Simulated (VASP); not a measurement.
The system is LiH.

```
CELL_PARAMETERS angstrom
2.56147 0.00000 0.00000
-1.28074 2.21830 0.00000
0.00000 0.00000 3.20167
ATOMIC_POSITIONS crystal
Li 0.33333 0.66667 0.25000
Li 0.66667 0.33333 0.75000
H 0.66667 0.33333 0.25000
H 0.33333 0.66667 0.75000
```

| Property | Result |
| --- | --- |
| Program | VASP 6.6.1 |
| Task | relaxation of cell and atoms |
| Functional | PBE |
| Potentials or basis | VASP PAW PBE potentials, release 64 (Li_sv, H_h) |
| Cutoff | 1230 eV |
| k mesh | 12 × 12 × 8 |
| Occupations | fermi-dirac, width 0.02 eV |
| Spin | no spin polarisation |

At the start: pressure 71.3 GPa; volume 4.55 Å³/atom.

Task: Where does the relaxation end?

Result: Over 9 steps the energy falls by 621.1 meV/atom and the volume is 9.23 Å³/atom (+102.9 %); space group P6_3/mmc (No. 194, to 0.1 Å) before and after.

The path:
```
step  energy change (eV)  largest force (eV/Å)  pressure (GPa)  volume (Å³)
   1              0.0000                0.0000           71.29        18.19
   2             -1.6786                0.0000           27.32        24.06
   3             -2.3755                0.0000            6.93        31.27
   4             -2.4765                0.0000            1.56        35.29
   5             -2.4843                0.0000            0.06        36.87
   6             -2.4839                0.0000           -0.33        37.34
   7             -2.4842                0.0000           -0.21        37.19
   8             -2.4844                0.0000            0.09        36.83
   9             -2.4844                0.0000            0.03        36.91
```

Final structure:
```
Li H
1.0
     3.23907    0.00000    0.00000
    -1.61954    2.80512    0.00000
     0.00000    0.00000    4.06183
Li H
2 2
Direct
  0.33333 0.66667 0.25000
  0.66667 0.33333 0.75000
  0.66667 0.33333 0.25000
  0.33333 0.66667 0.75000
```

Caveat: the volume moved by over 15 % at a fixed basis, so the end points are rough.

The PBE cell relaxation behind this (4 atoms in its input) took 6 min of wall time on one MPI rank of Intel Xeon Platinum 8259CL (Skylake/Cascade Lake). Launch command: `mpirun -np 1 vasp_std > vasp.out`. The host was shared, so the time is rough.
